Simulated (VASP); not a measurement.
# AlSi15C15N (P1) in VASP: notebook, part 2 of 3

VASP 6.6.1.

**3. Single point, PBEsol**

INCAR reads:

```
PREC = Accurate ; ENCUT = 700
EDIFF = 1E-6 ; ISMEAR = -1
SIGMA = 0.05 ; LREAL = Auto
LASPH = True ; NELM = 120
ALGO = Normal ; ISIF = 2
LWAVE = False ; LCHARG = False
GGA = PS ; NBANDS = 246
ISYM = -1 ; GGA_COMPAT = False
```

KPOINTS reads:

```
explicit points
1
Reciprocal
  0.25000000   0.25000000   0.25000000 1
```

POSCAR reads:

```
AlSi15C15N
1.0
    9.2392241096      0.0000000000      0.0000000000
    0.0000000000     10.6742799035      0.0000000000
    0.0000000000      0.0000000000     10.0919834148
Si Al C N
45 3 45 3
Direct
    0.1671750000      0.0845780000      0.2479490000
    0.1667210000      0.0809670000      0.7532010000
    0.9982900000      0.3337750000      0.2487020000
    0.9974380000      0.3317640000      0.7514690000
    0.4991990000      0.0826830000      0.2491790000
    0.4985220000      0.0826900000      0.7505390000
    0.3332010000      0.3356110000      0.2491780000
    0.3346470000      0.3321440000      0.7512220000
    0.1655190000      0.5854270000      0.2491520000
    0.1649470000      0.5857850000      0.7512590000
    0.9983480000      0.8321080000      0.2490910000
    0.0003770000      0.8344030000      0.7525580000
    0.8323800000      0.0821500000      0.2489050000
    0.8334400000      0.0830310000      0.7504270000
    0.6673870000      0.3325620000      0.2479390000
    0.6660420000      0.3324960000      0.7514670000
    0.5011860000      0.5856500000      0.2505150000
    0.5014020000      0.5826210000      0.7521910000
    0.3349260000      0.8318100000      0.2503770000
    0.3318660000      0.8362520000      0.7527840000
    0.8334990000      0.5830520000      0.7523530000
    0.6647830000      0.8325270000      0.2503700000
    0.6668060000      0.8353600000      0.7520420000
    0.9993960000      0.1680910000      0.4983460000
    0.0010160000      0.1666940000      0.0012270000
    0.3330850000      0.1679610000      0.4985350000
    0.3320530000      0.1667070000      0.0010300000
    0.1660910000      0.4180300000      0.4965710000
    0.1664810000      0.4175910000      0.0004760000
    0.9963300000      0.6678000000      0.4993140000
    0.9995990000      0.6660110000      0.0002620000
    0.6662630000      0.1663480000      0.4994430000
    0.6660900000      0.1669280000      0.0000670000
    0.5009490000      0.4162750000      0.4990090000
    0.4988230000      0.4177170000      0.9992850000
    0.3344700000      0.6671710000      0.4961290000
    0.3344450000      0.6648850000      0.0013600000
    0.1660210000      0.9155220000      0.0021350000
    0.8318020000      0.4175580000      0.5005020000
    0.8340670000      0.4166250000      0.0000490000
    0.6678580000      0.6670610000      0.4997970000
    0.5000830000      0.9149280000      0.4993870000
    0.5014010000      0.9172180000      0.0001090000
    0.8333510000      0.9150940000      0.4990830000
    0.8317910000      0.9177170000      0.9999920000
    0.8320900000      0.5839050000      0.2496450000
    0.1653230000      0.9153750000      0.4982770000
    0.6662600000      0.6679600000      0.0012440000
    0.0010770000      0.1660130000      0.1902080000
    0.0035320000      0.1670110000      0.6857070000
    0.3328090000      0.1686880000      0.1899720000
    0.3296630000      0.1675900000      0.6858680000
    0.1659560000      0.4175900000      0.1883790000
    0.0080140000      0.6701510000      0.1844910000
    0.0027270000      0.6668840000      0.6879520000
    0.6650590000      0.1652370000      0.1881120000
    0.6655320000      0.1659490000      0.6876330000
    0.4996740000      0.4173200000      0.1881270000
    0.4969450000      0.4174560000      0.6867760000
    0.3326820000      0.6652390000      0.1886860000
    0.1677670000      0.9183780000      0.1919150000
    0.1670980000      0.9162560000      0.6944670000
    0.8333800000      0.4080640000      0.1847520000
    0.8342010000      0.4151340000      0.6885680000
    0.6581780000      0.6712240000      0.1946690000
    0.6641380000      0.6679640000      0.6891700000
    0.4983530000      0.9182860000      0.1878060000
    0.4975880000      0.9153400000      0.6874310000
    0.8322950000      0.9171120000      0.1873830000
    0.8345150000      0.9170030000      0.6872440000
    0.1666640000      0.0827010000      0.9403060000
    0.0008200000      0.3337220000      0.4396600000
    0.0029000000      0.3323330000      0.9364860000
    0.4971010000      0.0828710000      0.4378730000
    0.4975170000      0.0848830000      0.9379780000
    0.3316740000      0.3337210000      0.4393940000
    0.3308530000      0.3324710000      0.9369720000
    0.1664510000      0.5838120000      0.4417050000
    0.1682670000      0.5830610000      0.9348510000
    0.9923670000      0.8304510000      0.4343360000
    0.9990540000      0.8335760000      0.9395130000
    0.8350670000      0.0832360000      0.4375600000
    0.8348580000      0.0857460000      0.9381080000
    0.6663020000      0.3322090000      0.4374980000
    0.6654720000      0.3332990000      0.9377660000
    0.4988790000      0.5818860000      0.4415910000
    0.4909890000      0.5794690000      0.9333630000
    0.3400770000      0.8296750000      0.4367620000
    0.3336350000      0.8313720000      0.9389110000
    0.8330850000      0.5815960000      0.4477320000
    0.8410120000      0.5789100000      0.9357930000
    0.6661960000      0.8351120000      0.4396550000
    0.6665550000      0.8427810000      0.9348550000
    0.1679960000      0.4190950000      0.6871040000
    0.3313520000      0.6652330000      0.6869060000
    0.1665890000      0.0925960000      0.4343400000
```

Potentials or basis: VASP PAW PBE potentials, release 64 (Si, Al, C, N).

On the command line:

```bash
$ cat potpaw_PBE.64/Si/POTCAR potpaw_PBE.64/Al/POTCAR potpaw_PBE.64/C/POTCAR potpaw_PBE.64/N/POTCAR > POTCAR
$ mpirun -np 1 vasp_std > vasp.out
```

OUTCAR:

```text
PREC = Accurate
   ENCUT = 700
   EDIFF = 1E-6
   ISMEAR = -1
   LREAL = Auto
   LASPH = True
   NELM = 120
   ISIF = 2
   GGA = PS
   ISYM = -1

 ion  position               nearest neighbor table
   1  0.167  0.085  0.248-  49 1.86  61 1.86  51 1.87  96 1.88  27 3.05  25 3.05  38 3.07   5 3.07
                             3 3.08   7 3.09  26 3.09  13 3.09  24 3.10  47 3.11  19 3.11  11 3.11
   2  0.167  0.081  0.753-  62 1.86  71 1.89  50 1.89  52 1.89  20 3.03  12 3.05   6 3.07  27 3.07
                            38 3.07  25 3.07  14 3.08   8 3.10   4 3.10  47 3.12  26 3.14  24 3.14
   3  0.998  0.334  0.249-  63 1.83  49 1.89  53 1.89  72 1.93  15 3.06  40 3.06  25 3.07  28 3.08
                            24 3.08  46 3.08  29 3.08   1 3.08  13 3.09   7 3.09   9 3.10  39 3.10
   4  0.997  0.332  0.751-  64 1.86  73 1.87  50 1.88  94 1.94  14 3.06  16 3.06  40 3.06  25 3.08
                            21 3.08  24 3.09  29 3.10  39 3.10   2 3.10   8 3.12  10 3.12  28 3.15
   5  0.499  0.083  0.249-  67 1.86  56 1.87  51 1.89  74 1.90   1 3.07  43 3.07  27 3.08  22 3.08
                            19 3.08  13 3.08  33 3.08  26 3.08  15 3.09  32 3.09  42 3.10   7 3.11
   6  0.499  0.083  0.751-  57 1.89  75 1.89  68 1.90  52 1.92  20 3.05   8 3.06  23 3.06   2 3.07
                            43 3.08  16 3.08  33 3.09  27 3.09  14 3.09  32 3.10  42 3.10  26 3.10
   7  0.333  0.336  0.249-  58 1.87  53 1.88  51 1.88  76 1.92  28 3.06  29 3.07  35 3.08  34 3.08
                             9 3.08  27 3.09  17 3.09   1 3.09  15 3.09  26 3.09   3 3.09   5 3.11
   8  0.335  0.332  0.751-  59 1.87  77 1.87  52 1.88  94 1.91  16 3.06   6 3.06  35 3.07  27 3.08
                            18 3.09  29 3.09  26 3.09   2 3.10  34 3.11   4 3.12  10 3.13  28 3.14
   9  0.166  0.585  0.249-  54 1.83  60 1.87  53 1.89  78 1.94  11 3.05  19 3.06  31 3.07  37 3.07
[... 7 lines left out ...]
  13  0.832  0.082  0.249-  69 1.87  56 1.88  49 1.89  82 1.90  45 3.06  15 3.08  11 3.08   5 3.08
                            33 3.08  25 3.08  22 3.08  44 3.09  32 3.09  24 3.09   3 3.09   1 3.09
  14  0.833  0.083  0.750-  70 1.88  83 1.89  57 1.90  50 1.92   4 3.06  23 3.06  12 3.07  45 3.08
                            16 3.08   2 3.08  33 3.09   6 3.09  32 3.10  25 3.10  24 3.11  44 3.11
  15  0.667  0.333  0.248-  63 1.85  56 1.89  58 1.89  84 1.91   3 3.06  33 3.06  40 3.07  13 3.08
                            46 3.08   5 3.09   7 3.09  35 3.09  34 3.10  32 3.10  39 3.10  17 3.11
  16  0.666  0.332  0.751-  85 1.88  57 1.89  64 1.90  59 1.92   8 3.06   4 3.06  33 3.07  18 3.07
                            35 3.08  14 3.08   6 3.08  40 3.08  21 3.09  39 3.10  32 3.10  34 3.10
  17  0.501  0.586  0.251-  65 1.80  60 1.88  58 1.90  86 1.93  22 3.04  19 3.04  36 3.05  46 3.06
                            37 3.07  48 3.07  41 3.07   7 3.09  34 3.09   9 3.10  35 3.11  15 3.11
[... 396 lines left out ...]
  ext. energy  EPLUGINS =         0.00000000
  ---------------------------------------------------
  free energy    TOTEN  =      -758.34706719 eV

  energy without entropy =     -758.34706719  energy(sigma->0) =     -758.34706719

 E-fermi :   9.4370     XC(G=0): -11.4688

 val. band max:        8.1815907715   @ k =   0.2500   0.2500   0.2500
 cond. band min:      10.8285842408   @ k =   0.2500   0.2500   0.2500
 fundamental gap:      2.6469934693
 Fermi energy:         9.4369916183

 k-point     1 :       0.2500    0.2500    0.2500
  band No.  band energies     occupation
      1      -9.0470      2.00000
      2      -8.4622      2.00000
      3      -8.3150      2.00000
      4      -6.8729      2.00000
      5      -6.5387      2.00000
      6      -6.3975      2.00000
[... 196 lines left out ...]
    203      11.8063      0.00000
    204      11.9623      0.00000
 [bands above 204 left out]

------------------------ aborting loop because EDIFF is reached ----------------------------------------

  FORCE on cell =-STRESS in cart. coord.  units (eV):
  Direction    XX          YY          ZZ          XY          YZ          ZX
  --------------------------------------------------------------------------------------
  -------------------------------------------------------------------------------------
  Total        0.9492389      0.9435458      0.9701553      1.6133467     -0.2905632      0.3312022
  in kB        1.5280427      1.5188783      1.5617130      2.5970941     -0.4677358      0.5331546
  external PRESSURE =       1.5362113 kB  Pullay stress =       0.0000000 kB

 VOLUME and BASIS-vectors are now :
 -----------------------------------------------------------------------------
  energy-cutoff  :      700.00
  volume of cell :      995.29
      direct lattice vectors                 reciprocal lattice vectors
     9.239224110  0.000000000  0.000000000     0.108234197  0.000000000  0.000000000
     0.000000000 10.674279904  0.000000000     0.000000000  0.093683135  0.000000000
     0.000000000  0.000000000 10.091983415     0.000000000  0.000000000  0.099088550

 POSITION                                       TOTAL-FORCE (eV/Angst)
 -----------------------------------------------------------------------------------
      1.54457      0.90281      2.50230        -0.000511      0.001335      0.005881
      1.54037      0.86426      7.60129         0.001229      0.002409     -0.003257
      9.22343      3.56281      2.50990         0.003989     -0.001051      0.009002
      9.21555      3.54134      7.58381         0.008572      0.007220     -0.007309
      4.61221      0.88258      2.51471        -0.001228      0.000651      0.002670
      4.60596      0.88266      7.57443        -0.000905      0.001660     -0.001350
[... 88 lines left out ...]
      3.06144      7.10088      6.93224         0.006130      0.001930     -0.007454
      1.53915      0.98840      4.38335        -0.001385     -0.015413      0.001761
 -----------------------------------------------------------------------------------
    total drift:                                0.007312     -0.006269      0.026231

  FREE ENERGIE OF THE ION-ELECTRON SYSTEM (eV)
  ---------------------------------------------------
  free  energy   TOTEN  =      -758.3470671927 eV

  energy  without entropy=     -758.3470671926  energy(sigma->0) =     -758.34706719
```

Wall time 17 min (1 thread of Intel Xeon Platinum 8488C (Sapphire Rapids), shared host); peak memory 1.4 GiB.

Results:

```yaml
Free_energy: -758.3471 eV
Pressure: 0.2 GPa
Largest_force: 0.021 eV/Å
Band_gap_on_the_k_mesh: 2.65 eV
```

Forces on the atoms (eV/Å):
```
Si  -0.001  0.001  0.006
Si   0.001  0.002 -0.003
Si   0.004 -0.001  0.009
Si   0.009  0.007 -0.007
Si  -0.001  0.001  0.003
Si  -0.001  0.002 -0.001
Si  -0.006  0.003  0.008
Si  -0.004  0.002 -0.002
Si   0.004 -0.005  0.009
Si   0.000 -0.005  0.004
Si   0.002  0.002  0.004
Si  -0.002 -0.004  0.001
Si   0.000  0.001  0.002
Si  -0.001  0.004 -0.002
Si  -0.004 -0.002  0.008
Si   0.001  0.003 -0.004
Si  -0.010 -0.007  0.007
Si  -0.005 -0.001 -0.002
Si   0.002 -0.003  0.008
Si   0.004 -0.011 -0.012
Si  -0.001 -0.001 -0.008
Si   0.000  0.003  0.007
Si   0.002  0.001 -0.003
Si   0.008 -0.002  0.004
Si   0.001  0.003 -0.003
Si   0.005 -0.005  0.000
Si   0.000  0.001  0.003
Si   0.002 -0.004  0.005
Si  -0.008  0.000  0.004
Si   0.015 -0.005  0.000
Si  -0.001  0.002 -0.006
Si  -0.010 -0.002 -0.001
Si  -0.007  0.000  0.001
Si   0.000 -0.001  0.009
Si  -0.003 -0.006  0.008
Si  -0.002  0.005  0.010
Si  -0.003  0.000  0.001
Si  -0.002  0.003  0.000
Si  -0.001 -0.007 -0.002
Si   0.006 -0.005  0.003
Si  -0.002  0.000  0.002
Si  -0.002  0.004  0.001
Si   0.001  0.000  0.003
Si   0.007 -0.005 -0.001
Si   0.001  0.005 -0.001
Al   0.003 -0.001  0.000
Al   0.005  0.012 -0.001
Al  -0.005 -0.005 -0.002
C   -0.005  0.002  0.000
C    0.005 -0.008 -0.002
C    0.003 -0.001 -0.001
C   -0.002 -0.007  0.000
C    0.000  0.000  0.001
C   -0.016 -0.005  0.003
C   -0.007  0.008 -0.009
C    0.001  0.001 -0.001
C    0.002  0.000 -0.003
C    0.002  0.004  0.000
C    0.003  0.001 -0.006
C    0.002  0.001 -0.001
C    0.000 -0.005  0.002
C   -0.006  0.004 -0.018
C   -0.003  0.016  0.003
C   -0.007  0.006 -0.007
C    0.015 -0.008 -0.013
C    0.002  0.006 -0.004
C    0.001  0.000 -0.002
C    0.004  0.001 -0.008
C   -0.005 -0.002 -0.001
C   -0.002 -0.004 -0.005
C    0.001  0.000  0.000
C   -0.007  0.004 -0.006
C    0.001  0.003  0.007
C    0.001 -0.007 -0.001
C    0.000 -0.002  0.002
C    0.004  0.001 -0.005
C    0.001  0.001  0.006
C   -0.006  0.008 -0.004
C    0.002  0.003  0.012
C    0.006  0.009 -0.001
C   -0.004 -0.003  0.000
C   -0.003 -0.004 -0.002
C   -0.001 -0.003  0.001
C    0.004  0.002 -0.005
C    0.002  0.002  0.004
C    0.005 -0.002 -0.007
C    0.011  0.007  0.012
C   -0.005  0.014  0.000
C    0.002 -0.006  0.005
C    0.000  0.005 -0.013
C   -0.009  0.012  0.010
C    0.001  0.001 -0.005
C    0.004 -0.014  0.005
N    0.001 -0.004 -0.004
N    0.006  0.002 -0.007
N   -0.001 -0.015  0.002
```

Stress tensor (GPa, compression positive):
```
 0.15  0.26  0.05
 0.26  0.15 -0.05
 0.05 -0.05  0.16
```

Caveat: the PAW data sets were made with another functional, which shifts forces and pressure a little; a shifted mesh leaves out Γ, where band edges can lie.

(Continued in part 3 of 3.)
